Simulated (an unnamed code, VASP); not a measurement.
One calculation of CdSe, two programs

The input POSCAR:

```
CdSe
1.0
    4.2984999142      0.0752237485      0.0000000000
   -2.0841042799      3.6849982496      0.0000000000
    0.0000000000      0.0000000000      7.0152000000
Cd Se
2 2
Direct
    0.6666666667      0.3333333333      0.0000000000
    0.3333333333      0.6666666667      0.5000000000
    0.6666666667      0.3333333333      0.3750000000
    0.3333333333      0.6666666667      0.8750000000
```

File INCAR.step1:

```
  ALGO = Normal
  EDIFF = 1E-4
  ENCUT = 520
  GGA = PE
  ISMEAR = 0
  LASPH = True
  LCHARG = False
  LREAL = False
  LWAVE = True
  NBANDS = 26
  NELM = 80
  PREC = Accurate
  SIGMA = 0.05
```

The input INCAR.step2:

```
  ALGO = Normal
  EDIFF = 1E-6
  ENCUT = 520
  ISIF = 2
  ISMEAR = 0
  ISTART = 1
  LASPH = True
  LCHARG = True
  LELF = True
  LMIXTAU = True
  LREAL = False
  LVHAR = True
  LWAVE = False
  METAGGA = R2SCAN
  NBANDS = 26
  NELM = 80
  PREC = Accurate
  SIGMA = 0.05
```

KPOINTS

```
k-points
0
Gamma
  6 6 4
```

Input for the unnamed code:

```yaml
crystal:
  lattice:
    - [4.2984999142, 0.0752237485, 0.0]
    - [-2.0841042799, 3.6849982496, 0.0]
    - [0.0, 0.0, 7.0152]
  atoms:
    - { symbol: Cd, position: [0.6666666667, 0.3333333333, 0.0] }
    - { symbol: Cd, position: [0.3333333333, 0.6666666667, 0.5] }
    - { symbol: Se, position: [0.6666666667, 0.3333333333, 0.375] }
    - { symbol: Se, position: [0.3333333333, 0.6666666667, 0.875] }
basis:
  ecutwfc: 500
kpoints:
  mp_grid: { grid: [6, 6, 4] }
hamiltonian:
  xc: r2scan
scf:
  occupations: { method: gaussian, width: 0.05 }
output:
  forces: true
  stress: true
  eigenvalues: true
```

Change from the starting cell: strain +0.0350 x Voigt [0, 0, 0, 0, 0, 1], atoms carried along.

Alike in both runs: task single point; functional r2SCAN; k mesh 6 × 6 × 4; occupations gaussian, width 0.05 eV; no spin polarisation.

```csv
,VASP,unnamed code
version,VASP 6.6.1,unnamed code
potentials or method,"VASP PAW PBE potentials, release 64 (Cd, Se)","scalar-relativistic, plane waves, PAW"
plane-wave cutoff (eV),520,500
valence electrons in the cell,36,72
```

```csv
,VASP,unnamed code,unnamed code less VASP
gap on the k mesh at the Fermi level (eV),1.10,1.11,+0.010
least direct gap on the mesh (eV),1.10,1.11,+0.010
pressure (GPa),1.9,1.6,-0.28
"traceless stress, the component that is largest in VASP (GPa)",-1.29,-1.27,+0.023
rms of the force components (eV/Å),0.133,0.129,-0.0039
```

VASP's potentials were made for PBE, not for r2SCAN. Atom by atom the forces differ by 0.004 eV/Å (rms over components). VASP's potentials hold 36 valence electrons a cell and the unnamed code's 72, so a difference there can come from the potentials and not from the codes.

How long it took:

- unnamed code: 67 s of wall time on 1 thread of an Arm Neoverse V1, started by `dft run input.yaml --threads 1 --pin off --max-ram 2560MiB --backend cpu --events-out ev --progress --plain --runs-dir out`.

Each run was timed once on a shared host, so it is rough. A time includes anything else that the run computed. The unnamed code was a development build.
